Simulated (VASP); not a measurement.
# Mg3Zr: single point with LDA

The system is Mg3Zr.

```
Zr Mg
1.0
     4.36724    0.00000    0.00000
     0.00000    4.36724    0.00000
     0.00000    0.00000    4.36724
Zr Mg
1 3
Direct
  0.00000 0.00000 0.00000
  0.00000 0.50000 0.50000
  0.50000 0.00000 0.50000
  0.50000 0.50000 0.00000
```

```
Program                : VASP 6.6.1
Task                   : single point
Functional             : LDA
Potentials or basis    : VASP PAW LDA potentials, release 64 (Zr_sv, Mg)
Cutoff                 : 600 eV
k mesh                 : 6 × 6 × 6
Occupations            : fermi-dirac, width 0.1 eV
Spin                   : no spin polarisation
Dipole correction      : no
Further INCAR settings : ALGO = Normal; EDIFF = 1e-06; NBANDS = 17
```

The pressure is -0.3 GPa. The band gap on the k mesh is zero (bands 9 and 10 overlap by 1.47 eV).

Levels at points of the mesh, in eV from the Fermi level:
```csv
k point,band 5,band 6,band 7,band 8,band 9,band 10,band 11,band 12,band 13,band 14
"(0.00, 0.00, 0.00)",-6.57,-1.25,-1.25,0.88,0.88,0.88,1.12,1.12,1.12,2.44
"(0.50, 0.00, 0.00)",-4.54,-4.50,-0.78,-0.35,-0.35,1.32,1.96,3.09,3.11,3.11
"(0.50, 0.50, 0.00)",-3.63,-2.48,-2.38,-2.38,0.16,0.16,1.83,2.16,2.23,3.60
"(0.50, 0.50, 0.50)",-2.23,-2.23,-2.23,-1.40,-0.44,-0.44,-0.44,1.35,2.20,2.20
```

Wall time 22 s on 1 thread of Intel Xeon 8481C, on a shared host, peak memory 0.19 GiB.
